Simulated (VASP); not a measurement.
Set up this calculation in VASP 6.6.1, as the native input.

```yaml
Task: single point
Functional: PBE
Potentials_or_basis: VASP PAW PBE potentials, release 64 (Si, Ir, As)
Cutoff: 400 eV
k_mesh: 9 × 9 × 9
Occupations: fermi-dirac, width 0.1045 eV
Spin: no spin polarisation
Dipole_correction: no
k_mesh_for_the_DOS: 14 × 14 × 14
Occupations_for_the_DOS: tetrahedron
Further_INCAR_settings: ALGO = Normal; EDIFF = 1e-06; NBANDS = 24
```

Si2AsIr2:

```
CELL_PARAMETERS angstrom
0.00000 3.90288 0.00000
3.90288 0.00000 0.00000
1.95144 1.95144 -4.83170
ATOMIC_POSITIONS crystal
Si 0.37500 0.37500 0.25000
Si 0.62500 0.62500 0.75000
Ir 0.75000 0.25000 0.50000
Ir 0.25000 0.75000 0.50000
As 0.00000 0.00000 0.00000
```

One way to write it, as run:

POSCAR

```
Si2AsIr2
1.0
    0.0000000000      3.9028760000      0.0000000000
    3.9028760000      0.0000000000      0.0000000000
    1.9514380000      1.9514380000     -4.8316990000
Si Ir As
2 2 1
Direct
    0.3750000000      0.3750000000      0.2500000000
    0.6250000000      0.6250000000      0.7500000000
    0.7500000000      0.2500000000      0.5000000000
    0.2500000000      0.7500000000      0.5000000000
    0.0000000000      0.0000000000      0.0000000000
```

INCAR.step1

```
PREC = Accurate
ENCUT = 400
EDIFF = 1E-6
ISMEAR = -1
SIGMA = 0.1045
LREAL = F
LASPH = T
NELM = 120
ALGO = Normal
ISIF = 2
LWAVE = F
LCHARG = T
LMAXMIX = 4
GGA = PE
NBANDS = 24
GGA_COMPAT = F
NEDOS = 2001
LORBIT = 11
```

KPOINTS.step1

```
Automatic mesh
0
Gamma
  9 9 9
```

INCAR.step2

```
PREC = Accurate
ENCUT = 400
EDIFF = 1E-6
ISMEAR = -5
SIGMA = 0.1045
LREAL = F
LASPH = T
NELM = 120
ALGO = Normal
ISIF = 2
LWAVE = F
LCHARG = F
LMAXMIX = 4
GGA = PE
LORBIT = 10
NBANDS = 24
NEDOS = 2001
ICHARG = 11
GGA_COMPAT = F
```

KPOINTS.step2

```
Automatic mesh
0
Gamma
  14 14 14
```

Potentials or basis: VASP PAW PBE potentials, release 64 (Si, Ir, As).

Command:

```bash
$ cat potpaw_PBE.64/Si/POTCAR potpaw_PBE.64/Ir/POTCAR potpaw_PBE.64/As/POTCAR > POTCAR
$ cp INCAR.step1 INCAR
$ cp KPOINTS.step1 KPOINTS
$ mpirun -np 1 vasp_std > vasp.out
$ cp INCAR.step2 INCAR
$ cp KPOINTS.step2 KPOINTS
$ mpirun -np 1 vasp_std > vasp.out
```

Results of the run:

| Property | Result |
| --- | --- |
| Valence electrons inside the program's atomic spheres | Si 1.71; Ir 8.91; As 2.57 |

Caveat: an odd number of electrons without spin polarisation forces a metal; a magnetic or distorted state may lie lower.

Wall time 3.1 min on 1 thread of Intel(R) Xeon(R) Processor (Emerald Rapids) (shared host), peak memory 0.4 GiB.
